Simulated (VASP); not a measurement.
# Mg (P6_3/mmc) in VASP: notebook, part 2 of 2

VASP 6.6.1.

## Step 4: Single point, PBE

This run uses another cell than the first one, of 18.98 Å³/atom.

Input file INCAR:

```
SYSTEM = Mg
PREC     = Accurate       ! precision mode
ENCUT    = 600            ! plane-wave cutoff, eV
EDIFF    = 1E-6           ! SCF threshold, eV
ISMEAR   = -1             ! smearing method
SIGMA    = 0.05           ! smearing width, eV
LREAL    = .False.        ! projectors in reciprocal space
LASPH    = .True.         ! aspherical terms in the spheres
NELM     = 120            ! most SCF steps
ALGO     = Normal         ! electronic algorithm
ISIF     = 2              ! what is computed and relaxed
LWAVE    = .False.        ! write WAVECAR
LCHARG   = .True.         ! write CHGCAR
GGA      = PE             ! functional
LELF     = .True.         ! ELF
LVHAR    = .True.       
NBANDS   = 9              ! bands
GGA_COMPAT= .False.
```

Input file KPOINTS:

```
regular mesh
0
Gamma
  16 16 9
  0 0 0
```

Input file POSCAR:

```
Mg
1.0
    3.0083763683      0.0000000000      0.0000000000
   -1.5041881842      2.6053303591      0.0000000000
    0.0000000000      0.0000000000      4.8436923629
Mg
2
Direct
    0.3333333333      0.6666666667      0.2500000000
    0.6666666667      0.3333333333      0.7500000000
```

Potentials or basis: VASP PAW PBE potentials, release 64 (Mg).

On the command line:

```console
$ cat potpaw_PBE.64/Mg/POTCAR > POTCAR
$ mpirun -np 1 vasp_std > vasp.out
```

OUTCAR:

```text
SYSTEM = Mg
   PREC = Accurate
   ENCUT = 600
   EDIFF = 1E-6
   ISMEAR = -1
   LREAL = .False.
   LASPH = .True.
   NELM = 120
   ISIF = 2
   GGA = PE

 ion  position               nearest neighbor table
   1  0.333  0.667  0.250-   2 2.98   2 2.98   2 2.98   2 2.98   2 2.98   2 2.98
   2  0.667  0.333  0.750-   1 2.98   1 2.98   1 2.98   1 2.98   1 2.98   1 2.98

  LATTYP: Found a hexagonal cell.
 ALAT       =     3.0083763683
 C/A-ratio  =     1.6100686117

  Lattice vectors:

 A1 = (   3.0083763683,   0.0000000000,   0.0000000000)
 A2 = (  -1.5041881842,   2.6053303591,   0.0000000000)
 A3 = (   0.0000000000,   0.0000000000,   4.8436923629)

Analysis of symmetry for initial positions (statically):
=====================================================================
 Subroutine PRICEL returns:
 Original cell was already a primitive cell.

 Routine SETGRP: Setting up the symmetry group for a
 hexagonal supercell.

 Subroutine GETGRP returns: Found 24 space group operations
 (whereof 12 operations were pure point group operations)
 out of a pool of 24 trial point group operations.

The static configuration has the point symmetry D_3d.
 The point group associated with its full space group is D_6h.

Analysis of symmetry for dynamics (positions and initial velocities):
=====================================================================
 Subroutine PRICEL returns:
 Original cell was already a primitive cell.

 Routine SETGRP: Setting up the symmetry group for a
 hexagonal supercell.

 Subroutine GETGRP returns: Found 24 space group operations
 (whereof 12 operations were pure point group operations)
 out of a pool of 24 trial point group operations.

The dynamic configuration has the point symmetry D_3d.
 The point group associated with its full space group is D_6h.

 Subroutine INISYM returns: Found 24 space group operations
 (whereof 12 operations are pure point group operations),
 and found     1 'primitive' translations

[... 116 lines left out ...]
  Fermi-wavevector in a.u.,A,eV,Ry     =   0.773222  1.461178  8.134550  0.597873
  Thomas-Fermi vector in A             =   1.875021
   LORBIT       =      0    0 simple, 1 ext, 2 COOP (PROOUT), +10 PAW based schemes
   GGA     = PE    functional components
   LHFCALC =     F    Hartree Fock is set to
   AEXX    =    0.0000 exact exchange contribution
   IVDW    =     0    specifies the selected vdW correction
   LEPSILON=     F    determine dielectric tensor
   LRPA    =     F    only Hartree local field effects (RPA)
 non-spin polarized calculation
  energy-cutoff  :      600.00
  volume of cell :       37.96
 maximum number of plane-waves:      1290
   NGX = 13   NGY = 13   NGZ = 19

 number of electron       4.0000000 magnetization

 Free energy of the ion-electron system (eV)
  ---------------------------------------------------
  ext. energy  EPLUGINS =         0.00000000
  ---------------------------------------------------
  free energy    TOTEN  =        -2.80473380 eV

  energy without entropy =       -2.79740061  energy(sigma->0) =       -2.80106721

 E-fermi :   3.7053     XC(G=0):  -9.0999

 val. band max:        3.7032940839   @ k =   0.3125   0.2500   0.2222
 cond. band min:       3.7134074258   @ k =   0.4375   0.1250   0.4444
 fundamental gap:      0.0101133419
 Fermi energy:         3.7053093300

 k-point     1 :       0.0000    0.0000    0.0000
  band No.  band energies     occupation
      1      -4.0840      2.00000
      2       1.7573      2.00000
      3       2.5573      2.00000
      4      15.6918      0.00000
      5      15.6918      0.00000
      6      16.1994      0.00000
      7      16.1994      0.00000
      8      16.7335      0.00000
      9      18.8849      0.00000
[... 265 lines left out ...]
 k-point    24 :       0.2500    0.1875    0.0000
  band No.  band energies     occupation
      1      -0.9308      2.00000
      2       4.6345      0.00000
      3       4.7927      0.00000
      4       6.0064      0.00000
      5       7.6008      0.00000
      6      10.8988      0.00000
      7      12.2538      0.00000
      8      12.4784      0.00000
      9      14.2291      0.00000

 [... further k-points ...]

------------------------ aborting loop because EDIFF is reached ----------------------------------------

  FORCE on cell =-STRESS in cart. coord.  units (eV):
  Direction    XX          YY          ZZ          XY          YZ          ZX
  --------------------------------------------------------------------------------------
  -------------------------------------------------------------------------------------
  Total        2.3511855      2.3511855      2.3473534     -0.0000000      0.0000000      0.0000000
  in kB       99.2261062     99.2261062     99.0643814     -0.0000000      0.0000000      0.0000000
  external PRESSURE =      99.1721980 kB  Pullay stress =       0.0000000 kB

 VOLUME and BASIS-vectors are now :
 -----------------------------------------------------------------------------
  energy-cutoff  :      600.00
  volume of cell :       37.96
      direct lattice vectors                 reciprocal lattice vectors
     3.008376368  0.000000000  0.000000000     0.332405217  0.191914242  0.000000000
    -1.504188184  2.605330359  0.000000000     0.000000000  0.383828483  0.000000000
     0.000000000  0.000000000  4.843692363     0.000000000  0.000000000  0.206454070

 POSITION                                       TOTAL-FORCE (eV/Angst)
 -----------------------------------------------------------------------------------
     -0.00000      1.73689      1.21092        -0.000000      0.000000      0.000000
      1.50419      0.86844      3.63277         0.000000     -0.000000      0.000000
 -----------------------------------------------------------------------------------
    total drift:                                0.000000     -0.000000      0.000000

  FREE ENERGIE OF THE ION-ELECTRON SYSTEM (eV)
  ---------------------------------------------------
  free  energy   TOTEN  =        -2.8047338034 eV

  energy  without entropy=       -2.7974006121  energy(sigma->0) =       -2.80106721
```

stdout:

```text
POSCAR found type information on POSCAR Mg
 POSCAR found :  1 types and       2 ions
 scaLAPACK will be used
 LDA part: xc-table for (Slater+PW92), standard interpolation
 POSCAR, INCAR and KPOINTS ok, starting setup
 FFT: planning ... GRIDC
 FFT: planning ... GRID_SOFT
 FFT: planning ... GRID
 WAVECAR not read
 entering main loop
```

It took 17 s on 1 thread of Intel Xeon 8481C, shared host; peak memory 0.2 GiB.

What came out:

* Free energy: -2.8047 eV
* Pressure: 9.9 GPa
* Band gap on the k mesh: zero (bands 2 and 3 overlap by 2.18 eV)

Caveat: the cell stands under pressure.

## Step 5: The runs side by side

```tsv
cell	gap on the mesh (eV)	pressure (GPa)
a = 2.816, b = 2.816, c = 4.532 Å, angles 90.0, 90.0, 120.0°, 2 atoms	none	30.2
a = 2.895, b = 2.895, c = 4.663 Å, angles 90.0, 90.0, 120.0°, 2 atoms	none	20.0
a = 3.008, b = 3.008, c = 4.844 Å, angles 90.0, 90.0, 120.0°, 2 atoms	none	9.9
```

Alike in all rows: task single point; level PBE; potentials or basis VASP PAW PBE potentials, release 64 (Mg); no spin polarisation; k mesh 16 × 16 × 9; cutoff (eV) 600; smearing fermi-dirac 0.05 eV.

Caveats: the cell stands under pressure.

Absolute energies hang on the potentials; compare differences alone.

The gap in the log of VASP goes by the Fermi energy; the results here count the filled bands.